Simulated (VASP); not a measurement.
# HgS (Metacinnabar) (F-43m) in VASP: further runs

HgS (Metacinnabar) is run at these levels: PBE, BLYP+D4, revPBE; tasks: single point, relaxation of cell and atoms.

Everything below comes from runs of VASP 6.6.1. Logs are shortened: lines on timing, memory, paths and dates and some standing lists are left out, and cuts for length are marked.

### 1 The cell of the first run

It takes space group F-43m (No. 216, cubic). Conventional cell: a = 5.852 Å, b = 5.852 Å, c = 5.852 Å, α = 90.00°, β = 90.00°, γ = 90.00°. Within 3.3 Å of Hg (site symmetry -43m) lie 4 S at 2.53 Å. Within 3.3 Å of S (site symmetry -43m) lie 4 Hg at 2.53 Å.

### 2 Single point, PBE

File INCAR:

```
SYSTEM = HgS
PREC = Accurate
ENCUT = 500
EDIFF = 1E-6
ISMEAR = 0
SIGMA = 0.03
LREAL = .FALSE.
LASPH = .TRUE.
NELM = 120
ALGO = Normal
ISIF = 2
LWAVE = .FALSE.
LCHARG = .TRUE.
GGA = PE
LELF = .TRUE.
LVHAR = .TRUE.
NBANDS = 16
GGA_COMPAT = .FALSE.
```

File KPOINTS:

```
regular mesh
0
G
  8 8 8
  0 0 0
```

File POSCAR:

```
HgS
1.0
    0.0000000000      2.9258500000      2.9258500000
    2.9258500000      0.0000000000      2.9258500000
    2.9258500000      2.9258500000      0.0000000000
Hg S
1 1
Direct
    0.0000000000      0.0000000000      0.0000000000
    0.7500000000      0.7500000000      0.7500000000
```

Potentials or basis: VASP PAW PBE potentials, release 64 (Hg, S).

Command:

```console
> cat potpaw_PBE.64/Hg/POTCAR potpaw_PBE.64/S/POTCAR > POTCAR
> mpirun -np 1 vasp_std > vasp.out
```

OUTCAR:

```text
SYSTEM = HgS
   PREC = Accurate
   ENCUT = 500
   EDIFF = 1E-6
   ISMEAR = 0
   LREAL = .FALSE.
   LASPH = .TRUE.
   NELM = 120
   ISIF = 2
   GGA = PE

 ion  position               nearest neighbor table
   1  0.000  0.000  0.000-   2 2.53   2 2.53   2 2.53   2 2.53
   2  0.750  0.750  0.750-   1 2.53   1 2.53   1 2.53   1 2.53

  LATTYP: Found a face centered cubic cell.
 ALAT       =     5.8517000000

  Lattice vectors:

 A1 = (   0.0000000000,   2.9258500000,   2.9258500000)
 A2 = (   2.9258500000,   0.0000000000,   2.9258500000)
 A3 = (   2.9258500000,   2.9258500000,   0.0000000000)

Analysis of symmetry for initial positions (statically):
=====================================================================
 Subroutine PRICEL returns:
 Original cell was already a primitive cell.

 Routine SETGRP: Setting up the symmetry group for a
 face centered cubic supercell.

 Subroutine GETGRP returns: Found 24 space group operations
 (whereof 24 operations were pure point group operations)
 out of a pool of 48 trial point group operations.

The static configuration has the point symmetry T_d .

Analysis of symmetry for dynamics (positions and initial velocities):
=====================================================================
 Subroutine PRICEL returns:
 Original cell was already a primitive cell.

 Routine SETGRP: Setting up the symmetry group for a
 face centered cubic supercell.

 Subroutine GETGRP returns: Found 24 space group operations
 (whereof 24 operations were pure point group operations)
 out of a pool of 48 trial point group operations.

The dynamic configuration has the point symmetry T_d .

 Subroutine INISYM returns: Found 24 space group operations
 (whereof 24 operations are pure point group operations),
 and found     1 'primitive' translations

----------------------------------------------------------------------------------------

                                     Primitive cell

  volume of cell :      50.0941

  direct lattice vectors                    reciprocal lattice vectors
     0.000000000  2.925850000  2.925850000    -0.170890510  0.170890510  0.170890510
     2.925850000  0.000000000  2.925850000     0.170890510 -0.170890510  0.170890510
     2.925850000  2.925850000  0.000000000     0.170890510  0.170890510 -0.170890510

  length of vectors
     4.137776751  4.137776751  4.137776751     0.295991047  0.295991047  0.295991047

  position of ions in fractional coordinates (direct lattice)
     0.000000000  0.000000000  0.000000000
     0.750000000  0.750000000  0.750000000

  ion indices of the primitive-cell ions
   primitive index   ion index
                 1           1
                 2           2

----------------------------------------------------------------------------------------

 KPOINTS: regular mesh

Automatic generation of k-mesh.
 Grid dimensions read from file:
 generate k-points for:    8    8    8

 Generating k-lattice:

  Cartesian coordinates                     Fractional coordinates (reciprocal lattice)
    -0.021361314  0.021361314  0.021361314     0.125000000  0.000000000  0.000000000
     0.021361314 -0.021361314  0.021361314     0.000000000  0.125000000  0.000000000
     0.021361314  0.021361314 -0.021361314     0.000000000  0.000000000  0.125000000

  Length of vectors
     0.036998881  0.036998881  0.036998881

  Shift w.r.t. Gamma in fractional coordinates (k-lattice)
     0.000000000  0.000000000  0.000000000

 Subroutine IBZKPT returns following result:
 ===========================================

 Found     29 irreducible k-points:

 Following reciprocal coordinates:
            Coordinates               Weight
  0.000000  0.000000  0.000000      1.000000
  0.125000  0.000000  0.000000      8.000000
  0.250000  0.000000  0.000000      8.000000
  0.375000  0.000000  0.000000      8.000000
  0.500000  0.000000  0.000000      4.000000
  0.125000  0.125000  0.000000      6.000000
[... 16 lines left out ...]
  0.500000  0.250000  0.125000     48.000000
 -0.375000  0.250000  0.125000     24.000000
 [... further k-points ...]
   k-points           NKPTS =     29   k-points in BZ     NKDIM =     29   number of bands    NBANDS=     16
   number of dos      NEDOS =    301   number of ions     NIONS =      2
   total plane-waves  NPLWV =  27000
   dimension x,y,z NGX =    30 NGY =   30 NGZ =   30
   dimension x,y,z NGXF=    60 NGYF=   60 NGZF=   60
   ions per type =               1   1
   NGX,Y,Z   is equivalent  to a cutoff of  12.05, 12.05, 12.05 a.u.
   NGXF,Y,Z  is equivalent  to a cutoff of  24.11, 24.11, 24.11 a.u.
 SYSTEM =  HgS
   PREC   = accura    normal or accurate (medium, high low for compatibility)
   ISTART =      0    job   : 0-new  1-cont  2-samecut
   ICHARG =      2    charge: 1-file 2-atom 10-const
   ISPIN  =      1    spin polarized calculation?
   LNONCOLLINEAR =      F non collinear calculations
   LSORBIT =      F    spin-orbit coupling
   LASPH  =      T    aspherical Exc in radial PAW
   ENCUT  =  500.0 eV  36.75 Ry    6.06 a.u.   7.54  7.54  7.54*2*pi/ulx,y,z
   NELM   =    120;   NELMIN=  2; NELMDL= -5     # of ELM steps
   EDIFF  = 0.1E-05   stopping-criterion for ELM
   LREAL  =      F    real-space projection
   EDIFFG = 0.1E-04   stopping-criterion for IOM
   NSW    =      0    number of steps for IOM
   IBRION =     -1    ionic relax: 0-MD 1-quasi-New 2-CG
   NFREE  =      0    steps in history (QN), initial steepest desc. (CG)
   ISIF   =      2    stress and relaxation
   ISYM   =      2    0-nonsym 1-usesym 2-fastsym
   POTIM  = 0.5000    time-step for ionic-motion
   TEBEG  =    0.0;   TEEND  =   0.0 temperature during run
   PSTRESS=    0.0 pullay stress
   NELECT =      18.0000    total number of electrons
   NUPDOWN=      -1.0000    fix difference up-down
   EMIN   =  10.00;   EMAX   =-10.00  energy-range for DOS
   EFERMI =   0.00;   METHOD = LEGACY
   ISMEAR =     0;   SIGMA  =   0.03  broadening in eV -4-tet -1-fermi 0-gaus
   EFERMI_NEDOS =   21; number of points for ismear=-14 and -15
   IALGO  =     38    algorithm
   IMIX   =      4    mixing-type and parameters
     AMIX     =   0.40;   BMIX     =  1.00
     AMIX_MAG =   1.60;   BMIX_MAG =  1.00
  volume/ion in A,a.u.               =      25.05       169.03
  Fermi-wavevector in a.u.,A,eV,Ry     =   1.163868  2.199391 18.430288  1.354588
  Thomas-Fermi vector in A             =   2.300412
   LORBIT       =      0    0 simple, 1 ext, 2 COOP (PROOUT), +10 PAW based schemes
   GGA     = PE    functional components
   LHFCALC =     F    Hartree Fock is set to
   AEXX    =    0.0000 exact exchange contribution
   IVDW    =     0    specifies the selected vdW correction
   LEPSILON=     F    determine dielectric tensor
   LRPA    =     F    only Hartree local field effects (RPA)
 non-spin polarized calculation
 Gauss-broadening in eV      SIGMA  =   0.03
  energy-cutoff  :      500.00
  volume of cell :       50.09
 maximum number of plane-waves:      1287
   NGX = 15   NGY = 15   NGZ = 15

 number of electron      17.9999997 magnetization

 Free energy of the ion-electron system (eV)
  ---------------------------------------------------
  ext. energy  EPLUGINS =         0.00000000
  ---------------------------------------------------
  free energy    TOTEN  =        -4.50128281 eV

  energy without entropy =       -4.50119243  energy(sigma->0) =       -4.50123762

 E-fermi :   2.1486     XC(G=0):  -9.2968

 val. band max:        2.1394229355   @ k =   0.0000   0.0000   0.0000
 cond. band min:       2.9423716034   @ k =   0.1250   0.0000   0.0000
 fundamental gap:      0.8029486679
 Fermi energy:         2.1485598764

 k-point     1 :       0.0000    0.0000    0.0000
  band No.  band energies     occupation
      1     -11.1496      2.00000
      2      -4.9669      2.00000
      3      -4.9669      2.00000
      4      -4.9669      2.00000
      5      -4.0535      2.00000
      6      -4.0535      2.00000
[... 8 lines left out ...]
     15      13.7204      0.00000
     16      13.7204      0.00000

 k-point     2 :       0.1250    0.0000    0.0000
  band No.  band energies     occupation
      1     -11.0736      2.00000
      2      -4.9405      2.00000
      3      -4.9298      2.00000
      4      -4.9298      2.00000
      5      -4.0562      2.00000
      6      -4.0562      2.00000
[... 8 lines left out ...]
     15      13.1045      0.00000
     16      13.1045      0.00000

 k-point     3 :       0.2500    0.0000    0.0000
  band No.  band energies     occupation
      1     -10.8852      2.00000
      2      -4.8477      2.00000
      3      -4.8477      2.00000
      4      -4.7901      2.00000
      5      -4.0472      2.00000
      6      -4.0472      2.00000
[... 8 lines left out ...]
     15      12.8034      0.00000
     16      12.8572      0.00000

 k-point     4 :       0.3750    0.0000    0.0000
  band No.  band energies     occupation
      1     -10.6900      2.00000
      2      -4.7819      2.00000
      3      -4.7819      2.00000
      4      -4.3611      2.00000
      5      -4.0091      2.00000
      6      -4.0091      2.00000
[... 8 lines left out ...]
     15      13.4608      0.00000
     16      13.4608      0.00000
[... 324 lines left out ...]
 k-point    22 :       0.3750    0.2500    0.1250
  band No.  band energies     occupation
      1     -10.7424      2.00000
      2      -4.8485      2.00000
      3      -4.7174      2.00000
      4      -4.6455      2.00000
      5      -4.0941      2.00000
      6      -3.9717      2.00000
[... 8 lines left out ...]
     15      13.8659      0.00000
     16      15.3716      0.00000

 k-point    23 :       0.5000    0.2500    0.1250
  band No.  band energies     occupation
      1     -10.5846      2.00000
      2      -4.7306      2.00000
      3      -4.6602      2.00000
      4      -4.3604      2.00000
      5      -4.0089      2.00000
      6      -3.9107      2.00000
[... 8 lines left out ...]
     15      14.5423      0.00000
     16      14.7825      0.00000

 k-point    24 :      -0.3750    0.2500    0.1250
  band No.  band energies     occupation
      1     -10.5184      2.00000
      2      -4.7064      2.00000
      3      -4.6281      2.00000
      4      -4.1300      2.00000
      5      -4.0242      2.00000
      6      -3.5993      2.00000
[... 8 lines left out ...]
     15      14.0794      0.00000
     16      14.8412      0.00000

 [... further k-points ...]
[... 5 lines left out ...]
  --------------------------------------------------------------------------------------
  -------------------------------------------------------------------------------------
  Total        1.4311409      1.4311409      1.4311409     -0.0000000     -0.0000000     -0.0000000
  in kB       45.7727283     45.7727283     45.7727283     -0.0000000     -0.0000000     -0.0000000
  external PRESSURE =      45.7727283 kB  Pullay stress =       0.0000000 kB

 VOLUME and BASIS-vectors are now :
 -----------------------------------------------------------------------------
  energy-cutoff  :      500.00
  volume of cell :       50.09
      direct lattice vectors                 reciprocal lattice vectors
     0.000000000  2.925850000  2.925850000    -0.170890510  0.170890510  0.170890510
     2.925850000  0.000000000  2.925850000     0.170890510 -0.170890510  0.170890510
     2.925850000  2.925850000  0.000000000     0.170890510  0.170890510 -0.170890510

 POSITION                                       TOTAL-FORCE (eV/Angst)
 -----------------------------------------------------------------------------------
      0.00000      0.00000      0.00000        -0.000000     -0.000000     -0.000000
      4.38877      4.38877      4.38877         0.000000      0.000000      0.000000
 -----------------------------------------------------------------------------------
    total drift:                               -0.000000     -0.000000     -0.000000

  FREE ENERGIE OF THE ION-ELECTRON SYSTEM (eV)
  ---------------------------------------------------
  free  energy   TOTEN  =        -4.5012828139 eV

  energy  without entropy=       -4.5011924259  energy(sigma->0) =       -4.50123762
```

Wall time 16 s (1 thread of Intel Xeon Platinum 8488C (Sapphire Rapids), shared host); peak memory 0.18 GiB.

Results:

```yaml
Free_energy: -4.5013 eV
Pressure: 4.6 GPa
Band_gap_on_the_k_mesh: zero (filled and empty bands touch)
```

Levels at points of the mesh, in eV from the Fermi level:
```tsv
k point	band 5	band 6	band 7	band 8	band 9	band 10	band 11	band 12	band 13	band 14
(0.00, 0.00, 0.00)	-6.20	-6.20	-0.45	-0.01	-0.01	-0.01	6.02	6.02	6.02	9.96
(0.50, 0.00, 0.00)	-6.13	-5.80	-5.54	-0.99	-0.99	1.60	6.76	6.76	6.94	10.21
(0.50, 0.50, 0.00)	-6.04	-5.77	-4.88	-2.35	-2.35	3.22	3.42	8.55	10.25	10.25
```

Caveat: spin-orbit coupling is left out, which moves the levels of the heavy elements.

### 3 Single point, BLYP+D4

This run uses another cell than the first one, of 26.69 Å³/atom, 1.066 times its volume.

File INCAR:

```
PREC     = Accurate       # precision mode
ENCUT    = 500            # plane-wave cutoff, eV
EDIFF    = 1E-6           # SCF threshold, eV
ISMEAR   = -1             # smearing method
SIGMA    = 0.05           # smearing width, eV
LREAL    = F              # projectors in reciprocal space
LASPH    = T              # aspherical terms in the spheres
NELM     = 120            # most SCF steps
ALGO     = Normal         # electronic algorithm
ISIF     = 2              # what is computed and relaxed
LWAVE    = F              # write WAVECAR
LCHARG   = T              # write CHGCAR
GGA      = B5             # functional
ALDAX    = 1.0          
AGGAX    = 1.0          
AGGAC    = 1.0          
ALDAC    = 0.0          
IVDW     = 13             # dispersion correction
VDW_S6   = 1.0          
VDW_S8   = 2.34076671   
VDW_A1   = 0.44488865   
VDW_A2   = 4.0933009    
LELF     = T              # ELF
LVHAR    = T            
NBANDS   = 16             # bands
GGA_COMPAT= F
```

File KPOINTS:

```
Automatic mesh
0
Gamma
  8 8 8
```

File POSCAR:

```
HgS
1.0
    0.0000000000      2.9884424558      2.9884424558
    2.9884424558      0.0000000000      2.9884424558
    2.9884424558      2.9884424558      0.0000000000
Hg S
1 1
Direct
    0.0000000000      0.0000000000      0.0000000000
    0.7500000000      0.7500000000      0.7500000000
```

Potentials or basis: VASP PAW PBE potentials, release 64 (Hg, S).

Command:

```console
> cat potpaw_PBE.64/Hg/POTCAR potpaw_PBE.64/S/POTCAR > POTCAR
> mpirun -np 1 vasp_std > vasp.out
```

OUTCAR:

```text
PREC = Accurate
   ENCUT = 500
   EDIFF = 1E-6
   ISMEAR = -1
   LREAL = F
   LASPH = T
   NELM = 120
   ISIF = 2
   GGA = B5
   IVDW = 13

 ion  position               nearest neighbor table
   1  0.000  0.000  0.000-   2 2.59   2 2.59   2 2.59   2 2.59
   2  0.750  0.750  0.750-   1 2.59   1 2.59   1 2.59   1 2.59

  LATTYP: Found a face centered cubic cell.
 ALAT       =     5.9768849116

  Lattice vectors:

 A1 = (   0.0000000000,   2.9884424558,   2.9884424558)
 A2 = (   2.9884424558,   0.0000000000,   2.9884424558)
[... 641 lines left out ...]

  DFT-D4 for vdW energy calculation

  Edisp (eV):   -1.16126

  FORCE on cell =-STRESS in cart. coord.  units (eV):
  Direction    XX          YY          ZZ          XY          YZ          ZX
  --------------------------------------------------------------------------------------
  -------------------------------------------------------------------------------------
  Total       0.13681     0.13681     0.13681    -0.00000    -0.00000     0.00000
  in kB       4.10656     4.10656     4.10656    -0.00000    -0.00000     0.00000
  external pressure =        4.11 kB  Pullay stress =        0.00 kB

 VOLUME and BASIS-vectors are now :
 -----------------------------------------------------------------------------
  energy-cutoff  :      500.00
  volume of cell :       53.38
      direct lattice vectors                 reciprocal lattice vectors
     0.000000000  2.988442456  2.988442456    -0.167311236  0.167311236  0.167311236
     2.988442456  0.000000000  2.988442456     0.167311236 -0.167311236  0.167311236
     2.988442456  2.988442456  0.000000000     0.167311236  0.167311236 -0.167311236

 POSITION                                       TOTAL-FORCE (eV/Angst)
 -----------------------------------------------------------------------------------
      0.00000      0.00000      0.00000         0.000000      0.000000      0.000000
      4.48266      4.48266      4.48266        -0.000000     -0.000000     -0.000000
 -----------------------------------------------------------------------------------
    total drift:                                0.000000      0.000000      0.000000

  FREE ENERGIE OF THE ION-ELECTRON SYSTEM (eV)
  ---------------------------------------------------
  free  energy   TOTEN  =        -4.7519986227 eV

  energy  without entropy=       -4.7513279610  energy(sigma->0) =       -4.75166329
```

OSZICAR:

```text
N       E                     dE             d eps       ncg     rms          rms(c)
DAV:   1     0.112497500791E+03    0.11250E+03   -0.85036E+03   936   0.980E+02
DAV:   2     0.168287318415E+00   -0.11233E+03   -0.10446E+03  1128   0.241E+02
DAV:   3    -0.415372309686E+01   -0.43220E+01   -0.43092E+01  1192   0.488E+01
DAV:   4    -0.418246112326E+01   -0.28738E-01   -0.28735E-01  1152   0.403E+00
DAV:   5    -0.418286760846E+01   -0.40649E-03   -0.40648E-03  1184   0.469E-01    0.841E+00
DAV:   6    -0.359239339733E+01    0.59047E+00   -0.10702E+00  1408   0.148E+01    0.658E+00
DAV:   7    -0.359279033342E+01   -0.39694E-03   -0.19269E-01  1120   0.306E+00    0.361E+00
DAV:   8    -0.359127144447E+01    0.15189E-02   -0.17674E-02  1104   0.164E+00    0.261E-01
DAV:   9    -0.359067235224E+01    0.59909E-03   -0.21201E-03  1248   0.679E-01    0.777E-02
DAV:  10    -0.359072801055E+01   -0.55658E-04   -0.23971E-04  1040   0.125E-01    0.578E-02
DAV:  11    -0.359073261143E+01   -0.46009E-05   -0.91130E-06  1248   0.349E-02    0.435E-02
DAV:  12    -0.359073839280E+01   -0.57814E-05   -0.69628E-06  1040   0.216E-02    0.554E-03
DAV:  13    -0.359073841301E+01   -0.20208E-07   -0.87019E-08   744   0.287E-03
   1 F= -.47519986E+01 E0= -.47516633E+01  d E =-.670662E-03
```

stdout:

```text
POSCAR found type information on POSCAR HgS
 POSCAR found :  2 types and       2 ions
 scaLAPACK will be used
 -----------------------------------------------------------------------------
|                                                                             |
|                                                                             |
|     You enforced a specific xc type in the INCAR file but a different       |
|     I HOPE YOU KNOW WHAT YOU ARE DOING!                                     |
|                                                                             |
 -----------------------------------------------------------------------------

 LDA part: xc-table for (Slater(with rela. corr.)+VWN5), standard interpolation
 POSCAR, INCAR and KPOINTS ok, starting setup
 FFT: planning ... GRIDC
 FFT: planning ... GRID_SOFT
 FFT: planning ... GRID
 WAVECAR not read
 entering main loop
```

Wall time 21 s (1 thread of Intel Xeon Platinum 8488C (Sapphire Rapids), shared host); peak memory 0.17 GiB.

What came out:

```yaml
Free_energy: -4.7520 eV
Pressure: 0.4 GPa
Band_gap_on_the_k_mesh: zero (filled and empty bands touch)
Dispersion_energy_per_atom: -0.581 eV
```

Caveat: the PAW data sets were made with another functional, which shifts forces and pressure a little; spin-orbit coupling is left out, which moves the levels of the heavy elements; pairwise dispersion overbinds metals, which lowers pressure and volume.

(Part 1 of 2 ends here.)
